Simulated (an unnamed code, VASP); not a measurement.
**Zn7PdO8: VASP beside the unnamed code**

The input INCAR:

```
PREC = Accurate ; ENCUT = 520
EDIFF = 1E-7 ; ISMEAR = 0
SIGMA = 0.05 ; LREAL = Auto
LASPH = T ; NELM = 150
ALGO = Normal ; ISIF = 2
LWAVE = F ; LCHARG = F
ISPIN = 2 ; MAGMOM = -0.2 0.01 0.01 0.01 0 0 0 0 -0.14 0 0 0 0.1 0.1 0.1 0
LORBIT = 11 ; LMAXMIX = 4
LDAU = T ; LDAUTYPE = 2
LDAUL = 2 -1 -1 ; LDAUU = 2 0 0
LDAUJ = 0 0 0 ; LDAUPRINT = 1
GGA = PS ; NBANDS = 89
```

Contents of KPOINTS:

```
regular mesh
0
Gamma
  3 3 3
```

The input POSCAR:

```
Zn7PdO8
1.0
    6.4988000000      0.0000000000      0.0000000000
   -3.2494000000      5.6281259000      0.0000000000
    0.0000000000      0.0000000000      5.2038000000
Pd Zn O
1 7 8
Direct
    0.1666666667      0.3333333333      0.0055080751
    0.1625697746      0.8312848873      0.0021773686
    0.6687151127      0.3374302254      0.0021773686
    0.6687151127      0.8312848873      0.0021773686
    0.3364086065      0.1635913935      0.4987452301
    0.3364086065      0.6728172130      0.4987452301
    0.8271827870      0.1635913935      0.4987452301
    0.8333333333      0.6666666667      0.5005415688
    0.1666666667      0.3333333333      0.4101812877
    0.1645051593      0.8322525797      0.3793578361
    0.6677474203      0.3354948407      0.3793578361
    0.6677474203      0.8322525797      0.3793578361
    0.3467667830      0.1532332170      0.8734159128
    0.3467667830      0.6935335660      0.8734159128
    0.8064664340      0.1532332170      0.8734159128
    0.8333333333      0.6666666667      0.8794800252
```

Input for the unnamed code:

```yaml
crystal:
  lattice:
    - [6.4988, 0.0, 0.0]
    - [-3.2494, 5.6281259, 0.0]
    - [0.0, 0.0, 5.2038]
  atoms:
    - { symbol: Pd, position: [0.1666666667, 0.3333333333, 0.0055080751], spin: 0.3 }
    - { symbol: Zn, position: [0.1625697746, 0.8312848873, 0.0021773686] }
    - { symbol: Zn, position: [0.6687151127, 0.3374302254, 0.0021773686] }
    - { symbol: Zn, position: [0.6687151127, 0.8312848873, 0.0021773686] }
    - { symbol: Zn, position: [0.3364086065, 0.1635913935, 0.4987452301] }
    - { symbol: Zn, position: [0.3364086065, 0.672817213, 0.4987452301] }
    - { symbol: Zn, position: [0.827182787, 0.1635913935, 0.4987452301] }
    - { symbol: Zn, position: [0.8333333333, 0.6666666667, 0.5005415688] }
    - { symbol: O, position: [0.1666666667, 0.3333333333, 0.4101812877] }
    - { symbol: O, position: [0.1645051593, 0.8322525797, 0.3793578361] }
    - { symbol: O, position: [0.6677474203, 0.3354948407, 0.3793578361] }
    - { symbol: O, position: [0.6677474203, 0.8322525797, 0.3793578361] }
    - { symbol: O, position: [0.346766783, 0.153233217, 0.8734159128] }
    - { symbol: O, position: [0.346766783, 0.693533566, 0.8734159128] }
    - { symbol: O, position: [0.806466434, 0.153233217, 0.8734159128] }
    - { symbol: O, position: [0.8333333333, 0.6666666667, 0.8794800252] }
basis:
  ecutwfc: 420
  ecutrho_ratio: 4
kpoints:
  mp_grid: { grid: [3, 3, 3] }
hamiltonian:
  xc: pbesol
  hubbard:
    sites:
      - { site: 0, l: d, u_eff: 2.0, starting_ns: [{ spin: up, occupation_matrix: s0up }, { spin: down, occupation_matrix: s0down }] }
    occupation_matrices:
      s0up:
        matrix:
          - [0.97, 0.0, 0.0, 0.0, 0.0]
          - [0.0, 0.73413, 0.41042, 0.0, 0.0]
          - [0.0, 0.41042, 0.25587, 0.0, 0.0]
          - [0.0, 0.0, 0.0, 0.97, 0.0]
          - [0.0, 0.0, 0.0, 0.0, 0.97]
      s0down:
        matrix:
          - [0.97, 0.0, 0.0, 0.0, 0.0]
          - [0.0, 0.25587, 0.41042, 0.0, 0.0]
          - [0.0, 0.41042, 0.73413, 0.0, 0.0]
          - [0.0, 0.0, 0.0, 0.97, 0.0]
          - [0.0, 0.0, 0.0, 0.0, 0.97]
    ns_hold: until_converged
scf:
  occupations: { method: gaussian, width: 0.05 }
  lower_state_search: "off"
  max_iter: 150
output:
  forces: true
  stress: true
  eigenvalues: true
  populations: true
  hubbard: { sites: [{ site: 0, l: d }] }
magnetization:
  spin_polarized: true
```

Alike in both runs: task single point; functional PBEsol; k mesh 3 × 3 × 3; occupations gaussian, width 0.05 eV; collinear spin; Hubbard terms Pd d U = 2.0 eV.

|  | VASP | unnamed code |
| --- | --- | --- |
| version | VASP 6.6.1 | unnamed code |
| potentials or method | VASP PAW PBE potentials, release 64 (Pd, Zn, O) | scalar-relativistic, plane waves, PAW |
| plane-wave cutoff (eV) | 520 | 420 |
| valence electrons in the cell | 142 | 150 |

The unnamed code gave:

| Quantity | Value |
| --- | --- |
| gap on the k mesh at the Fermi level (eV) | none |
| pressure (GPa) | 2.6 |
| traceless stress, the component that is largest in VASP (GPa) | 0.18 |
| rms of the force components (eV/Å) | 0.024 |
| net moment per atom (μB) | 0.01 |
| size of the moment on the site where the two differ most (μB) | 0.18 |

Q: Estimate VASP's values.

A: gap on the k mesh at the Fermi level (eV): none; pressure (GPa): 3.3; traceless stress, the component that is largest in VASP (GPa): 0.23; rms of the force components (eV/Å): 0.072; net moment per atom (μB): 0.13; size of the moment on the site where the two differ most (μB): 1.23.

The net moments are unlike, so the other rows may belong to different states. VASP's potentials were made for PBE, not for PBEsol. Site moments also hang on the region over which each program counts them. The programs project onto different local orbitals, so the same U acts differently, and such runs can settle in different states. Atom by atom the forces differ by 0.094 eV/Å (rms over components). A gap of «none» marks a metal or a gap that the smearing closes. VASP's potentials hold 142 valence electrons a cell and the unnamed code's 150, so a difference there can come from the potentials and not from the codes. The unnamed code's warnings: filled band counts differ across k points, specified occupation not kept, symmetry narrowed by occupation matrices.

The k mesh is coarse, so the values compare programs but aren't converged.

Cost of the runs:

- unnamed code: 293 s of wall time on 4 threads of an Arm Neoverse N1, started by `dft run input.yaml --threads 4 --pin off --max-ram 8192MiB --backend cpu --events-out ev --progress --plain --runs-dir out`.

Each time is that of a single run on a host shared with other jobs, which can slow it. A time includes anything else that the run computed. The unnamed code was a development build.
